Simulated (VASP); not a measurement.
Write the native input for VASP 6.6.1 that does the following.

```
Task                   : single point
Functional             : PBE
Potentials or basis    : VASP PAW PBE potentials, release 64 (Sb, S)
Cutoff                 : 500 eV
k mesh                 : 3 × 3 × 2
Occupations            : gaussian, width 0.15 eV
Spin                   : no spin polarisation
Dipole correction      : no
Further INCAR settings : ALGO = Normal; EDIFF = 1e-06; NBANDS = 29
```

The structure of Sb2S5 lies in POSCAR:

```
Sb2S5
1.0
    5.1783970070      0.0000000026      0.0000000000
   -2.5891985057      4.4846233577      0.0000000000
    0.0000000000      0.0000000000      7.7320576737
Sb S
2 5
Direct
    0.3333333333      0.6666666667      0.5000000000
    0.6666666667      0.3333333333      0.5000000000
    0.3333333333      0.6666666667      0.1274849905
    0.3333333333      0.6666666667      0.8725150095
    0.6666666667      0.3333333333      0.8725150095
    0.6666666667      0.3333333333      0.1274849905
    0.0000000000      0.0000000000      0.5000000000
```

The cell was generated, and may not be a known phase.

One way to write it, as run:

INCAR

```
SYSTEM = Sb2S5
PREC = Accurate
ENCUT = 500
EDIFF = 1E-6
ISMEAR = 0
SIGMA = 0.15
LREAL = .FALSE.
LASPH = .TRUE.
NELM = 120
ALGO = Normal
ISIF = 2
LWAVE = .FALSE.
LCHARG = .FALSE.
GGA = PE
NBANDS = 29
GGA_COMPAT = .FALSE.
```

KPOINTS

```
Automatic mesh
0
G
  3 3 2
  0 0 0
```

Potentials or basis: VASP PAW PBE potentials, release 64 (Sb, S).

Run with:

```bash
$ cat potpaw_PBE.64/Sb/POTCAR potpaw_PBE.64/S/POTCAR > POTCAR
$ mpirun -np 1 vasp_std > vasp.out
```

Results of the run:

```yaml
Pressure: -0.2 GPa
Largest_force: 0.201 eV/Å
Band_gap_on_the_k_mesh: zero (bands 20 and 21 overlap by 0.74 eV)
```

Caveat: the k points lie up to 0.47 Å⁻¹ apart, too coarse for converged energies and pressures of a metal; spin-orbit coupling is left out, which moves the levels of the heavy elements.

Run time: 43 s on 1 thread of Intel(R) Xeon(R) Processor (Emerald Rapids), on a shared host, peak memory 0.28 GiB.
